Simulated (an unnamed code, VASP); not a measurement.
# LuMnIn: VASP beside the unnamed code

```
CELL_PARAMETERS angstrom
4.77829 0.00000 0.00000
-2.38915 4.13812 0.00000
0.00000 0.00000 3.43071
ATOMIC_POSITIONS crystal
Lu 0.00000 0.00000 0.00000
Mn 0.33333 0.66667 0.50000
In 0.66667 0.33333 0.50000
```

Alike in both runs: task single point; functional PBE; k mesh 7 × 7 × 9; occupations fermi-dirac, width 0.15 eV; collinear spin.

```csv
,VASP,unnamed code
version,VASP 6.6.1,unnamed code
potentials or method,"VASP PAW PBE potentials, release 64 (Lu, Mn_pv, In_d), cutoff 520 eV","plane waves, PAW"
valence electrons in the cell,51,53
```

The unnamed code gave:

- net moment per atom (μB): 1.19
- size of the moment on the site where the two differ most (μB): 3.66

What did VASP give for the same quantities?

net moment per atom (μB): 1.19; size of the moment on the site where the two differ most (μB): 3.63.

Site moments also hang on the region over which each program counts them. The functional is the same, so the differences come from potentials, cutoffs and numerics. VASP's potentials hold 51 valence electrons a cell and the unnamed code's 53, so a difference there can come from the potentials and not from the codes.

Spin-orbit coupling is off throughout.

Run times:

- unnamed code: 38 s of wall time on 1 thread of an Arm Neoverse V2.

Each time is that of a single run on a host shared with other jobs, which can slow it. A run may also have computed things that aren't shown. The unnamed code was a development build. These times show the scale of the cost.
